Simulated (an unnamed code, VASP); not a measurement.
One calculation of NaF, two programs

```
CELL_PARAMETERS angstrom
3.71939 0.00000 0.00000
-1.85969 3.22108 0.00000
0.00000 0.00000 6.07991
ATOMIC_POSITIONS crystal
Na 0.16208 0.83792 0.66667
Na 0.16208 0.32416 0.33333
Na 0.67584 0.83792 0.00000
F 0.83792 0.16208 0.66667
F 0.83792 0.67584 0.33333
F 0.32416 0.16208 0.00000
```

Alike in both runs: task relaxation of cell and atoms; functional PBE; k mesh 6 × 6 × 4; occupations gaussian, width 0.1 eV; no spin polarisation.

|  | VASP | unnamed code |
| --- | --- | --- |
| version | VASP 6.6.1 | unnamed code |
| potentials or method | VASP PAW PBE potentials, release 64 (Na_sv, F), cutoff 1130 eV | scalar-relativistic, plane waves, PAW |
| valence electrons in the cell | 48 | 48 |

|  | VASP | unnamed code | unnamed code less VASP |
| --- | --- | --- | --- |
| gap on the k mesh at the Fermi level, each at its own relaxed structure (eV) | 4.86 | 4.86 | +0.001 |
| relaxed volume (Å³/atom) | 15.36 | 15.49 | +0.129 |
| relaxed length of the cell vector where the two differ most in proportion (Å) | 7.324 | 7.400 | +0.0756 |

Noted on VASP's run: the volume moved by over 15 %.

Run times:

- unnamed code: 114 s of wall time on 1 thread of an Intel Xeon at 2.5 GHz (Skylake/Cascade Lake), started by `dft run input.yaml --threads 1 --pin off --max-ram 2560MiB --backend cpu --events-out ev --progress --plain --runs-dir out`.

Each time is that of a single run on a shared host, so it is rough. The unnamed code's time covers its whole relaxation, of 11 steps. The unnamed code was a development build. These times show the scale of the cost.
